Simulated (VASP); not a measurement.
Lu:

```
Lu
1.0
     3.20283    0.00000    0.00000
     0.00000    3.20283    0.00000
     0.00000    0.00000    3.20283
Lu
1
Cartesian
  0.0000 0.0000 0.0000
```

This isn't the form of Lu at room conditions, which is hcp.

Base run:

- Program: VASP 6.6.1
- Functional: LDA
- Potentials or basis: VASP PAW PBE potentials, release 64 (Lu)
- Cutoff: 520 eV
- k mesh: 13 × 13 × 13
- Occupations: fermi-dirac, width 0.03 eV
- Spin: no spin polarisation

Its results: band gap on the k mesh zero (an odd number of electrons rules out a gap without spin polarisation); pressure -4.2 GPa.

**Question.** The run is repeated on the same cell with these changes: functional from LDA to PBE. What comes out?

**Answer.** Band gap on the k mesh zero (an odd number of electrons rules out a gap without spin polarisation); pressure 0.1 GPa.

PBE binds less tightly than LDA, so the same cell stands under more pressure.

Caveats: spin-orbit coupling is left out, which moves the levels of the heavy elements; the cell stands under tension (at least some runs); the PAW data sets were made with another functional, which shifts forces and pressure a little (at least some runs).

Wall time of the runs: LDA single point, 18 s; PBE single point, 25 s. They ran on one MPI rank of Intel Xeon Platinum 8375C (Ice Lake). Launch command: `mpirun -np 1 vasp_std > vasp.out`. This isn't a like-for-like benchmark. The hosts were shared with other jobs, which can slow a run.
